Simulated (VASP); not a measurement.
Write the native input for VASP 6.6.1 that does the following.

| Quantity | Value |
| --- | --- |
| Task | single point |
| Functional | PBEsol |
| Potentials or basis | VASP PAW PBE potentials, release 64 (Br) |
| Cutoff | 520 eV |
| k mesh | 18 × 18 × 18 |
| Occupations | gaussian, width 0.1 eV |
| Spin | no spin polarisation |
| Dipole correction | no |
| Further INCAR settings | ALGO = Normal; EDIFF = 1e-06; NBANDS = 14 |

The structure of Br lies in POSCAR:

```
Br
1.0
   -2.7859714178      2.7859714178      1.8309216546
    2.7859714178     -2.7859714178      1.8309216546
    2.7859714178      2.7859714178     -1.8309216546
Br
2
Direct
    0.0000000000      0.0000000000      0.0000000000
    0.7500000000      0.2500000000      0.5000000000
```

These files were run (other wordings do the same):

INCAR

```
SYSTEM = Br
PREC = Accurate
ENCUT = 520
EDIFF = 1E-6
ISMEAR = 0
SIGMA = 0.1
LREAL = .False.
LASPH = .True.
NELM = 80
ALGO = Normal
ISIF = 2
LWAVE = .False.
LCHARG = .True.
GGA = PS
LELF = .True.
LVHAR = .True.
NBANDS = 14
```

KPOINTS

```
Automatic mesh
0
Gamma
  18 18 18
  0 0 0
```

Potentials or basis: VASP PAW PBE potentials, release 64 (Br).

The run is started by

```console
$ cat potpaw_PBE.64/Br/POTCAR > POTCAR
$ mpirun -np 1 vasp_std > vasp.out
```

Results of the run:

```json
{
 "Pressure": "0.0 GPa",
 "Band gap on the k mesh": "zero (bands 7 and 8 overlap by 1.95 eV)"
}
```

Caveat: the PAW data sets were made with another functional, which shifts forces and pressure a little.

Run time: 100 s on 1 thread of AMD EPYC 9R45 96-Core Processor (Zen 5), on a shared host, peak memory 0.39 GiB.
